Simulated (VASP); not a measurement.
A run of VASP 6.6.1 is set up as follows.

File INCAR:

```
SYSTEM = RbAs4BrO6
ALGO = Normal
EDIFF = 1E-6
ENCUT = 600
GGA = PE
GGA_COMPAT = .FALSE.
ISIF = 2
ISMEAR = 1
LASPH = .TRUE.
LCHARG = .FALSE.
LREAL = .FALSE.
LWAVE = .FALSE.
NBANDS = 48
NELM = 120
PREC = Accurate
SIGMA = 0.0314
```

File KPOINTS:

```
Automatic mesh
0
Gamma
  4 4 2
  0 0.5 0
```

POSCAR

```
RbAs4BrO6
1.0
    2.7975422200      4.6891608000      0.0936284400
   -2.8049443200      4.6934347500      0.0807650100
    0.0219365800      0.1717013200      9.4037219600
As Br O Rb
4 1 6 1
Direct
    0.3596610000      0.3394570000      0.2042290000
    0.6856120000      0.6672180000      0.2057400000
    0.3247680000      0.3316560000      0.8035420000
    0.6626310000      0.6622830000      0.7806330000
    0.9755490000      0.0063430000      0.9894550000
    0.5121580000      0.4758820000      0.2966060000
    0.4829560000      0.0314210000      0.3161860000
    0.0096590000      0.4987330000      0.3295090000
    0.9898660000      0.5197230000      0.6761400000
    0.5020590000      0.0048510000      0.6889900000
    0.5088530000      0.5033860000      0.6837820000
    0.9977120000      0.0150250000      0.4972860000
```

Potentials or basis: VASP PAW PBE potentials, release 64 (As, Br, O, Rb_sv).

Command:

```sh
$ cat potpaw_PBE.64/As/POTCAR potpaw_PBE.64/Br/POTCAR potpaw_PBE.64/O/POTCAR potpaw_PBE.64/Rb_sv/POTCAR > POTCAR
$ mpirun -np 1 vasp_std > vasp.out
```

Problem. Estimate the largest force.

Solution. 5.909 eV/Å.

Problem. Predict the pressure.

Solution. -2.8 GPa.

Problem. Predict the band gap on the k mesh.

Solution. 2.49 eV (least direct gap 2.64 eV).

Forces on the atoms (eV/Å):
```
As  -1.113 -5.308 -1.919
As   0.365  1.621  2.185
As  -0.124 -0.023 -3.196
As   0.193  1.252  1.458
Br  -0.035  0.056  0.080
O   -0.093  5.211  2.783
O    2.073 -1.102 -0.965
O   -1.215 -0.380 -2.462
O    1.257  0.496  1.265
O   -1.215  0.443  0.655
O   -0.118 -2.238  0.028
Rb   0.024 -0.028  0.087
```

Caveat: the stress differs along the axes, from -7 to 1 GPa; a shifted mesh leaves out Γ, where band edges can lie; forces of over 1 eV/Å act on the atoms, so gaps and moduli don't describe the material at rest. A k mesh can miss the band edges.

Timing: the PBE single point behind this (12 atoms in its input) took 5.1 min of wall time on one MPI rank of Intel Xeon (Emerald Rapids). The host was shared with other jobs, which can slow a run.
